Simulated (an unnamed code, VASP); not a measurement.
## One calculation of C, two programs

POSCAR

```
C
1.0
    2.4071233895      0.0000000000      0.0000000000
    0.0000000000      4.1678639284      0.0000000000
    0.0000000000      0.0000000000      7.1064922166
C
8
Direct
    0.5000000000      0.4166344319      0.7500000000
    0.5000000000      0.9166344319      0.2500000000
    0.5000000000      0.5833655681      0.2500000000
    0.5000000000      0.0833655681      0.7500000000
    0.0000000000      0.9166344319      0.7500000000
    0.0000000000      0.4166344319      0.2500000000
    0.0000000000      0.0833655681      0.2500000000
    0.0000000000      0.5833655681      0.7500000000
```

The input INCAR.step1:

```
PREC     = Accurate       # precision mode
ENCUT    = 520            # plane-wave cutoff, eV
ISMEAR   = 0              # smearing method
SIGMA    = 0.1            # smearing width, eV
LREAL    = False          # projectors in reciprocal space
LASPH    = True           # aspherical terms in the spheres
NELM     = 100            # most SCF steps
NBANDS   = 26             # bands
GGA      = PE             # functional
ALGO     = Normal         # electronic algorithm
EDIFF    = 1E-4           # SCF threshold, eV
LWAVE    = True           # write WAVECAR
LCHARG   = False          # write CHGCAR
```

The input INCAR.step2:

```
PREC     = Accurate       # precision mode
ENCUT    = 520            # plane-wave cutoff, eV
EDIFF    = 1E-6           # SCF threshold, eV
ISMEAR   = 0              # smearing method
SIGMA    = 0.1            # smearing width, eV
LREAL    = False          # projectors in reciprocal space
LASPH    = True           # aspherical terms in the spheres
NELM     = 100            # most SCF steps
ALGO     = Normal         # electronic algorithm
ISIF     = 2              # what is computed and relaxed
LWAVE    = False          # write WAVECAR
LCHARG   = False          # write CHGCAR
METAGGA  = R2SCAN         # meta-GGA
LMIXTAU  = True         
NBANDS   = 26             # bands
ISTART   = 1
```

The input KPOINTS:

```
regular mesh
0
Gamma
  14 8 6
```

Input for the unnamed code:

```yaml
crystal:
  lattice:
    - [2.4071233895, 0.0, 0.0]
    - [0.0, 4.1678639284, 0.0]
    - [0.0, 0.0, 7.1064922166]
  atoms:
    - { symbol: C, position: [0.5, 0.4166344319, 0.75] }
    - { symbol: C, position: [0.5, 0.9166344319, 0.25] }
    - { symbol: C, position: [0.5, 0.5833655681, 0.25] }
    - { symbol: C, position: [0.5, 0.0833655681, 0.75] }
    - { symbol: C, position: [0.0, 0.9166344319, 0.75] }
    - { symbol: C, position: [0.0, 0.4166344319, 0.25] }
    - { symbol: C, position: [0.0, 0.0833655681, 0.25] }
    - { symbol: C, position: [0.0, 0.5833655681, 0.75] }
basis:
  ecutwfc: 500
kpoints:
  mp_grid: { grid: [14, 8, 6] }
  band_path: { path: [VBM, CBM], npoints: 2 }
hamiltonian:
  xc: r2scan
scf:
  occupations: { method: gaussian, width: 0.1 }
output:
  forces: true
  stress: true
  eigenvalues: true
checkpoint:
  read: start.run
  write: ck
  compress: false
  write_wavefunctions: false
  write_every: 100000
```

Alike in both runs: task single point; functional r2SCAN; k mesh 14 × 8 × 6; occupations gaussian, width 0.1 eV; no spin polarisation.

|  | VASP | unnamed code |
| --- | --- | --- |
| version | VASP 6.6.1 | unnamed code |
| potentials or method | VASP PAW PBE potentials, release 64 (C) | scalar-relativistic, plane waves, PAW |
| plane-wave cutoff (eV) | 520 | 500 |
| valence electrons in the cell | 32 | 32 |

```csv
,VASP,unnamed code,unnamed code less VASP
gap on the k mesh at the Fermi level (eV),0.10,0.10,-0.001
least direct gap on the mesh (eV),0.10,0.10,-0.001
pressure (GPa),18.5,17.8,-0.67
"traceless stress, the component that is largest in VASP (GPa)",-18.63,-17.84,+0.792
```

VASP's potentials were made for PBE, not for r2SCAN. The unnamed code's warnings: band edges overlap.

Time and hardware:

- unnamed code: 50 s of wall time on 1 thread of an Intel Xeon Platinum 8488C (Sapphire Rapids), started by `dft run input.yaml --threads 1 --pin off --max-ram 2560MiB --backend cpu --events-out ev --progress --plain --runs-dir out`.

Each run was timed once on a shared host, so it is rough. A time includes anything else that the run computed. The unnamed code was a development build.
